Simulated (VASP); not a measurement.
Write the native input for VASP 6.6.1 that does the following.

| Item | Value |
| --- | --- |
| Task | single point |
| Functional | PBE |
| Potentials or basis | VASP PAW PBE potentials, release 64 (Y_sv, Hf_pv, Ge_d) |
| Cutoff | 520 eV |
| k mesh | 6 × 6 × 10 |
| Occupations | gaussian, width 0.1 eV |
| Spin | no spin polarisation |
| Dipole correction | no |
| Further INCAR settings | ALGO = Normal; EDIFF = 1e-07; NBANDS = 46 |

The structure of YHf2Ge3 lies in POSCAR:

```
YHf2Ge3
1.0
    5.8270933580      0.0000000000      0.0000000000
   -2.9135466790      5.0464108783      0.0000000000
    0.0000000000      0.0000000000      4.3778985242
Y Hf Ge
1 2 3
Direct
    0.0000000000      0.0000000000      0.0000000000
    0.3333333333      0.6666666667      0.0000000000
    0.6666666667      0.3333333333      0.0000000000
    0.5000000000      0.0000000000      0.5000000000
    0.5000000000      0.5000000000      0.5000000000
    0.0000000000      0.5000000000      0.5000000000
```

The cell was generated, and may not be a known phase.

One way to write it, as run:

INCAR

```
SYSTEM = YHf2Ge3
PREC     = Accurate       ! precision mode
ENCUT    = 520            ! plane-wave cutoff, eV
EDIFF    = 1E-7           ! SCF threshold, eV
ISMEAR   = 0              ! smearing method
SIGMA    = 0.1            ! smearing width, eV
LREAL    = .FALSE.        ! projectors in reciprocal space
LASPH    = .TRUE.         ! aspherical terms in the spheres
NELM     = 100            ! most SCF steps
ALGO     = Normal         ! electronic algorithm
ISIF     = 2              ! what is computed and relaxed
LWAVE    = .FALSE.        ! write WAVECAR
LCHARG   = .FALSE.        ! write CHGCAR
GGA      = PE             ! functional
NBANDS   = 46             ! bands
```

KPOINTS

```
Automatic mesh
0
G
  6 6 10
  0 0 0
```

Potentials or basis: VASP PAW PBE potentials, release 64 (Y_sv, Hf_pv, Ge_d).

Command:

```bash
$ cat potpaw_PBE.64/Y_sv/POTCAR potpaw_PBE.64/Hf_pv/POTCAR potpaw_PBE.64/Ge_d/POTCAR > POTCAR
$ mpirun -np 1 vasp_std > vasp.out
```

It gave:

| Item | Value |
| --- | --- |
| Pressure | -0.2 GPa |
| Band gap on the k mesh | zero (an odd number of electrons rules out a gap without spin polarisation) |

Caveat: spin-orbit coupling is left out, which moves the levels of the heavy elements; an odd number of electrons without spin polarisation forces a metal; a magnetic or distorted state may lie lower.

Wall time 10 min on 1 thread of Intel Xeon 8259CL, on a shared host, peak memory 0.44 GiB.
